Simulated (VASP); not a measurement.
# As: single point with PBE+D3(BJ)

The system is As, a slab with vacuum.

```
CELL_PARAMETERS angstrom
3.59418 0.00000 0.00000
-1.79709 3.11265 0.00000
0.00000 0.00000 22.48000
ATOMIC_POSITIONS crystal
As 0.33333 0.66667 0.59624
As 0.00000 0.00000 0.65790
```

```
Program             : VASP 6.6.1
Task                : single point
Functional          : PBE
Dispersion          : D3(BJ)
Potentials or basis : VASP PAW PBE potentials, release 64 (As)
Cutoff              : 400 eV
k mesh              : 12 × 12 × 1
Occupations         : gaussian, width 0.04 eV
Spin                : no spin polarisation
```

- Largest force: 0.161 eV/Å
- Band gap on the k mesh: 1.64 eV (least direct gap 1.98 eV)
- Dispersion energy per atom: -0.209 eV

Forces in eV/Å, atoms in the order of the input:
```
As   0.000  0.000 -0.161
As   0.000  0.000  0.161
```

Levels at points of the mesh, in eV from the valence-band top:
```
           k point  band 3  band 4  band 5  band 6  band 7  band 8
(0.00, 0.00, 0.00)   -0.52    0.00    0.00    1.98    3.54    3.54
(0.50, 0.00, 0.00)   -3.39   -1.90   -1.55    1.98    3.19    4.59
```

Run time: 57 s on 1 thread of Intel Xeon 8481C, with other jobs on the host, peak memory 0.28 GiB.
